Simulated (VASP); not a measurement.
# FeO (R-3m) in VASP: a series of runs

FeO is run at these levels: PBE, PBEsol; tasks: single point.

Everything below comes from runs of VASP 6.6.1. Logs are shortened: lines on timing, memory, paths and dates and some standing lists are left out, and cuts for length are marked.

### 1 The cell of the first run

The structure is trigonal, space group R-3m (No. 166). Conventional cell: a = 3.038 Å, b = 3.038 Å, c = 7.559 Å, α = 90.00°, β = 90.00°, γ = 120.00°. Within 2.9 Å of Fe (site symmetry -3m) lie 6 O at 2.16 Å. O (site symmetry -3m) has 6 Fe at 2.16 Å within 2.9 Å.

### 2 Single point, PBE

The input, INCAR:

```
SYSTEM = FeO
ALGO = Normal ; EDIFF = 1E-6
ENCUT = 700 ; GGA = PE
GGA_COMPAT = .False. ; ISIF = 2
ISMEAR = -1 ; LASPH = .True.
LCHARG = .False. ; LREAL = .False.
LWAVE = .False. ; NBANDS = 18
NELM = 120 ; PREC = Accurate
SIGMA = 0.05
```

The input, KPOINTS:

```
k-points
0
Gamma
  11 11 11
  0 0 0
```

The input, POSCAR:

```
FeO
1.0
    1.5188209023      0.8768916568      2.5195772846
   -1.5188209023      0.8768916568      2.5195772846
    0.0000000000     -1.7537833136      2.5195772846
Fe O
1 1
Direct
    0.0000000000      0.0000000000      0.0000000000
    0.5000000000      0.5000000000      0.5000000000
```

Potentials or basis: VASP PAW PBE potentials, release 64 (Fe_sv, O).

Started as:

```sh
cat potpaw_PBE.64/Fe_sv/POTCAR potpaw_PBE.64/O/POTCAR > POTCAR
mpirun -np 1 vasp_std > vasp.out
```

OUTCAR:

```text
SYSTEM = FeO
   EDIFF = 1E-6
   ENCUT = 700
   GGA = PE
   ISIF = 2
   ISMEAR = -1
   LASPH = .True.
   LREAL = .False.
   NELM = 120
   PREC = Accurate

 ion  position               nearest neighbor table
   1  0.000  0.000  0.000-   2 2.16   2 2.16   2 2.16   2 2.16   2 2.16   2 2.16
   2  0.500  0.500  0.500-   1 2.16   1 2.16   1 2.16   1 2.16   1 2.16   1 2.16

  LATTYP: Found a trigonal (rhomboedric) cell.
 ALAT       =     3.0698575869
 COS(alpha) =     0.5104391626

  Lattice vectors:

 A1 = (   1.5188209023,   0.8768916568,   2.5195772846)
 A2 = (  -1.5188209023,   0.8768916568,   2.5195772846)
 A3 = (   0.0000000000,  -1.7537833136,   2.5195772846)

Analysis of symmetry for initial positions (statically):
=====================================================================
 Subroutine PRICEL returns:
 Original cell was already a primitive cell.

 Routine SETGRP: Setting up the symmetry group for a
 trigonal (rhombohedral) supercell.

 Subroutine GETGRP returns: Found 12 space group operations
 (whereof 12 operations were pure point group operations)
 out of a pool of 12 trial point group operations.

The static configuration has the point symmetry D_3d.

Analysis of symmetry for dynamics (positions and initial velocities):
=====================================================================
 Subroutine PRICEL returns:
 Original cell was already a primitive cell.

 Routine SETGRP: Setting up the symmetry group for a
 trigonal (rhombohedral) supercell.

 Subroutine GETGRP returns: Found 12 space group operations
 (whereof 12 operations were pure point group operations)
 out of a pool of 12 trial point group operations.

The dynamic configuration has the point symmetry D_3d.

 Subroutine INISYM returns: Found 12 space group operations
 (whereof 12 operations are pure point group operations),
 and found     1 'primitive' translations

----------------------------------------------------------------------------------------

                                     Primitive cell

  volume of cell :      20.1341

  direct lattice vectors                    reciprocal lattice vectors
     1.518820902  0.876891657  2.519577285     0.329202738  0.190065290  0.132297324
    -1.518820902  0.876891657  2.519577285    -0.329202738  0.190065290  0.132297324
     0.000000000 -1.753783314  2.519577285     0.000000000 -0.380130579  0.132297324

  length of vectors
     3.069857587  3.069857587  3.069857587     0.402494521  0.402494521  0.402494521

[... 66 lines left out ...]
   dimension x,y,z NGXF=    56 NGYF=   56 NGZF=   56
   ions per type =               1   1
   NGX,Y,Z   is equivalent  to a cutoff of  15.16, 15.16, 15.16 a.u.
   NGXF,Y,Z  is equivalent  to a cutoff of  30.33, 30.33, 30.33 a.u.
 SYSTEM =  FeO
   PREC   = accura    normal or accurate (medium, high low for compatibility)
   ISTART =      0    job   : 0-new  1-cont  2-samecut
   ICHARG =      2    charge: 1-file 2-atom 10-const
   ISPIN  =      1    spin polarized calculation?
   LNONCOLLINEAR =      F non collinear calculations
   LSORBIT =      F    spin-orbit coupling
   LASPH  =      T    aspherical Exc in radial PAW
   ENCUT  =  700.0 eV  51.45 Ry    7.17 a.u.   6.62  6.62  6.62*2*pi/ulx,y,z
   NELM   =    120;   NELMIN=  2; NELMDL= -5     # of ELM steps
   EDIFF  = 0.1E-05   stopping-criterion for ELM
   LREAL  =      F    real-space projection
[... 7 lines left out ...]
   TEBEG  =    0.0;   TEEND  =   0.0 temperature during run
   PSTRESS=    0.0 pullay stress
   NELECT =      22.0000    total number of electrons
   NUPDOWN=      -1.0000    fix difference up-down
   EMIN   =  10.00;   EMAX   =-10.00  energy-range for DOS
   EFERMI =   0.00;   METHOD = LEGACY
   ISMEAR =    -1;   SIGMA  =   0.05  broadening in eV -4-tet -1-fermi 0-gaus
   EFERMI_NEDOS =   21; number of points for ismear=-14 and -15
   IALGO  =     38    algorithm
   IMIX   =      4    mixing-type and parameters
     AMIX     =   0.40;   BMIX     =  1.00
     AMIX_MAG =   1.60;   BMIX_MAG =  1.00
  volume/ion in A,a.u.               =      10.07        67.94
  Fermi-wavevector in a.u.,A,eV,Ry     =   1.686185  3.186428 38.684359  2.843220
  Thomas-Fermi vector in A             =   2.768895
   LORBIT       =      0    0 simple, 1 ext, 2 COOP (PROOUT), +10 PAW based schemes
   GGA     = PE    functional components
   LHFCALC =     F    Hartree Fock is set to
   AEXX    =    0.0000 exact exchange contribution
   IVDW    =     0    specifies the selected vdW correction
   LEPSILON=     F    determine dielectric tensor
   LRPA    =     F    only Hartree local field effects (RPA)
 non-spin polarized calculation
  energy-cutoff  :      700.00
  volume of cell :       20.13
 maximum number of plane-waves:       875
   NGX = 13   NGY = 13   NGZ = 13

 number of electron      21.9999992 magnetization

 Free energy of the ion-electron system (eV)
  ---------------------------------------------------
  ext. energy  EPLUGINS =         0.00000000
  ---------------------------------------------------
  free energy    TOTEN  =       -13.61859045 eV

  energy without entropy =      -13.55739618  energy(sigma->0) =      -13.58799332

 E-fermi :   9.0276     XC(G=0): -12.5229

 val. band max:        9.0264884349   @ k =  -0.2727  -0.2727   0.1818
 cond. band min:       9.0281585144   @ k =  -0.2727   0.3636   0.2727
 fundamental gap:      0.0016700796
 Fermi energy:         9.0276332451

 k-point     1 :       0.0000    0.0000    0.0000
  band No.  band energies     occupation
      1     -77.7637      2.00000
      2     -43.8511      2.00000
      3     -43.8353      2.00000
      4     -43.8353      2.00000
      5     -11.4164      2.00000
      6       5.3157      2.00000
[... 481 lines left out ...]
      5     -10.7554      2.00000
      6       2.4798      2.00000
[... 10 lines left out ...]
     17      25.0291      0.00000
     18      28.1225      0.00000

 [... further k-points ...]
[... 5 lines left out ...]
  --------------------------------------------------------------------------------------
  -------------------------------------------------------------------------------------
  Total       -3.3962970     -3.3962970     -3.3786081     -0.0000000      0.0000000      0.0000000
  in kB     -270.2618850   -270.2618850   -268.8542876     -0.0000000      0.0000000      0.0000000
  external PRESSURE =    -269.7926859 kB  Pullay stress =       0.0000000 kB

 VOLUME and BASIS-vectors are now :
 -----------------------------------------------------------------------------
  energy-cutoff  :      700.00
  volume of cell :       20.13
      direct lattice vectors                 reciprocal lattice vectors
     1.518820902  0.876891657  2.519577285     0.329202738  0.190065290  0.132297324
    -1.518820902  0.876891657  2.519577285    -0.329202738  0.190065290  0.132297324
     0.000000000 -1.753783314  2.519577285     0.000000000 -0.380130579  0.132297324

 POSITION                                       TOTAL-FORCE (eV/Angst)
 -----------------------------------------------------------------------------------
      0.00000      0.00000      0.00000        -0.000000     -0.000000      0.000000
      0.00000      0.00000      3.77937         0.000000      0.000000     -0.000000
 -----------------------------------------------------------------------------------
    total drift:                                0.000000      0.000000      0.000000

  FREE ENERGIE OF THE ION-ELECTRON SYSTEM (eV)
  ---------------------------------------------------
  free  energy   TOTEN  =       -13.6185904490 eV

  energy  without entropy=      -13.5573961813  energy(sigma->0) =      -13.58799332
```

OSZICAR:

```text
N       E                     dE             d eps       ncg     rms          rms(c)
DAV:   1     0.328601686608E+03    0.32860E+03   -0.15235E+04  5376   0.198E+03
DAV:   2     0.427077228198E+01   -0.32433E+03   -0.31252E+03  5342   0.573E+02
DAV:   3    -0.156021123271E+02   -0.19873E+02   -0.19480E+02  6142   0.161E+02
DAV:   4    -0.160700847050E+02   -0.46797E+00   -0.46719E+00  5874   0.280E+01
DAV:   5    -0.160827764614E+02   -0.12692E-01   -0.12691E-01  5854   0.478E+00    0.136E+01
DAV:   6    -0.163756350359E+02   -0.29286E+00   -0.26949E+01  7594   0.749E+01    0.234E+01
DAV:   7    -0.137000727701E+02    0.26756E+01   -0.19558E+01  7252   0.623E+01    0.477E+00
DAV:   8    -0.136150336077E+02    0.85039E-01   -0.61126E-01  7114   0.886E+00    0.182E+00
DAV:   9    -0.136204574099E+02   -0.54238E-02   -0.26144E-02  5642   0.247E+00    0.516E-01
DAV:  10    -0.136191017146E+02    0.13557E-02   -0.11232E-02  8186   0.170E+00    0.234E-01
DAV:  11    -0.136187492001E+02    0.35251E-03   -0.78420E-04  6454   0.386E-01    0.140E-01
DAV:  12    -0.136185944194E+02    0.15478E-03   -0.33205E-04  8138   0.260E-01    0.328E-02
DAV:  13    -0.136185900730E+02    0.43464E-05   -0.28588E-05  7762   0.769E-02    0.734E-03
DAV:  14    -0.136185904490E+02   -0.37602E-06   -0.80908E-06  4552   0.477E-02
   1 F= -.13618590E+02 E0= -.13587993E+02  d E =-.611943E-01
```

Wall time 82 s (1 thread of AMD EPYC 7R13 (Zen 3), shared host); peak memory 0.18 GiB.

What came out:

* Free energy: -13.6186 eV
* Pressure: -27.0 GPa
* Band gap on the k mesh: zero (bands 11 and 12 overlap by 0.81 eV)

Stress tensor (GPa, compression positive):
```
-27.03   0.00   0.00
  0.00 -27.03   0.00
  0.00   0.00 -26.89
```

Caveat: the cell stands under tension; the run has no spin polarisation; semilocal functionals often make such compounds metallic where correlation or magnetic order opens a gap, which also shifts bond lengths.

### 3 Single point, PBEsol, collinear spin, ferromagnetic start

This run uses another cell than the first one, of 9.87 Å³/atom.

The input, INCAR:

```
SYSTEM = FeO
PREC = Accurate ; ENCUT = 700
EDIFF = 1E-6 ; ISMEAR = -1
SIGMA = 0.05 ; LREAL = .FALSE.
LASPH = .TRUE. ; NELM = 200
ALGO = Normal ; ISIF = 2
LWAVE = .FALSE. ; LCHARG = .FALSE.
ISPIN = 2 ; MAGMOM = 3 0
LORBIT = 11 ; LMAXMIX = 4
GGA = PS ; NBANDS = 22
GGA_COMPAT = .FALSE.
```

The input, KPOINTS:

```
Automatic mesh
0
G
  11 11 11
  0 0 0
```

The input, POSCAR:

```
FeO
1.0
    1.5086271663      0.8710063006      2.5026668604
   -1.5086271663      0.8710063006      2.5026668604
    0.0000000000     -1.7420126011      2.5026668604
Fe O
1 1
Direct
    0.0000000000      0.0000000000      0.0000000000
    0.5000000000      0.5000000000      0.5000000000
```

Potentials or basis: VASP PAW PBE potentials, release 64 (Fe_sv, O).

Started as:

```sh
cat potpaw_PBE.64/Fe_sv/POTCAR potpaw_PBE.64/O/POTCAR > POTCAR
mpirun -np 1 vasp_std > vasp.out
```

OUTCAR:

```text
SYSTEM = FeO
   PREC = Accurate
   ENCUT = 700
   EDIFF = 1E-6
   ISMEAR = -1
   LREAL = .FALSE.
   LASPH = .TRUE.
   NELM = 200
   ISIF = 2
   ISPIN = 2
   LORBIT = 11
   GGA = PS

 ion  position               nearest neighbor table
   1  0.000  0.000  0.000-   2 2.14   2 2.14   2 2.14   2 2.14   2 2.14   2 2.14
   2  0.500  0.500  0.500-   1 2.14   1 2.14   1 2.14   1 2.14   1 2.14   1 2.14

  LATTYP: Found a trigonal (rhomboedric) cell.
 ALAT       =     3.0492538951
 COS(alpha) =     0.5104391626

  Lattice vectors:

 A1 = (   1.5086271663,   0.8710063006,   2.5026668604)
 A2 = (  -1.5086271663,   0.8710063006,   2.5026668604)
 A3 = (   0.0000000000,  -1.7420126011,   2.5026668604)

Analysis of symmetry for initial positions (statically):
=====================================================================
 Subroutine PRICEL returns:
 Original cell was already a primitive cell.

 Routine SETGRP: Setting up the symmetry group for a
 trigonal (rhombohedral) supercell.

 Subroutine GETGRP returns: Found 12 space group operations
 (whereof 12 operations were pure point group operations)
[... 792 lines left out ...]
      1     -75.6108      1.00000
      2     -41.8541      1.00000
      3     -41.8540      1.00000
      4     -41.8540      1.00000
      5     -10.4299      1.00000
      6       6.4421      1.00000
[... 589 lines left out ...]
     21      37.3263      0.00000
     22      38.8975      0.00000

 [... further k-points ...]
[... 5 lines left out ...]
  --------------------------------------------------------------------------------------
  -------------------------------------------------------------------------------------
  Total       -0.8230038     -0.8230038     -0.9403556      0.0000000     -0.0000000      0.0000000
  in kB      -66.8274542    -66.8274542    -76.3563560      0.0000000     -0.0000000      0.0000000
  external PRESSURE =     -70.0037548 kB  Pullay stress =       0.0000000 kB

 VOLUME and BASIS-vectors are now :
 -----------------------------------------------------------------------------
  energy-cutoff  :      700.00
  volume of cell :       19.73
      direct lattice vectors                 reciprocal lattice vectors
     1.508627166  0.871006301  2.502666860     0.331427149  0.191349553  0.133191252
    -1.508627166  0.871006301  2.502666860    -0.331427149  0.191349553  0.133191252
     0.000000000 -1.742012601  2.502666860     0.000000000 -0.382699107  0.133191252

 POSITION                                       TOTAL-FORCE (eV/Angst)
 -----------------------------------------------------------------------------------
      0.00000      0.00000      0.00000        -0.000000      0.000000     -0.000000
      0.00000      0.00000      3.75400         0.000000     -0.000000      0.000000
 -----------------------------------------------------------------------------------
    total drift:                                0.000000      0.000000      0.000000

  FREE ENERGIE OF THE ION-ELECTRON SYSTEM (eV)
  ---------------------------------------------------
  free  energy   TOTEN  =       -15.9642114098 eV

  energy  without entropy=      -15.9530177301  energy(sigma->0) =      -15.95861457

 total charge

# of ion       s       p       d       tot
------------------------------------------
    1        2.105   6.000   5.510  13.615
    2        1.546   3.426   0.000   4.973
--------------------------------------------------
tot          3.652   9.426   5.510  18.588

 magnetization (x)

# of ion       s       p       d       tot
------------------------------------------
    1        0.015   0.010   3.441   3.467
    2        0.031   0.271   0.000   0.302
--------------------------------------------------
tot          0.046   0.281   3.441   3.769
```

Run time: 2.9 min. Hardware: 1 thread of Intel Xeon Platinum 8375C at 2.90GHz (Ice Lake), shared host; peak memory 0.28 GiB.

What came out:

| Property | Result |
| --- | --- |
| Free energy | -15.9642 eV |
| Pressure | -7.0 GPa |
| Band gap on the k mesh | zero (filled and empty bands overlap) |
| Net moment | 4.00 μB per cell |
| Site moments | Fe +3.47; O +0.30 μB |
| Valence electrons inside the program's atomic spheres | Fe 13.62; O 4.97 |

Stress tensor (GPa, compression positive):
```
-6.68  0.00  0.00
 0.00 -6.68  0.00
 0.00  0.00 -7.64
```

Caveat: the cell stands under tension; the PAW data sets were made with another functional, which shifts forces and pressure a little; a cell with one magnetic atom can't hold antiferromagnetic order, which such compounds often take; semilocal functionals often make such compounds metallic where correlation or magnetic order opens a gap, which also shifts bond lengths.

(Part 1 of 2 ends here.)
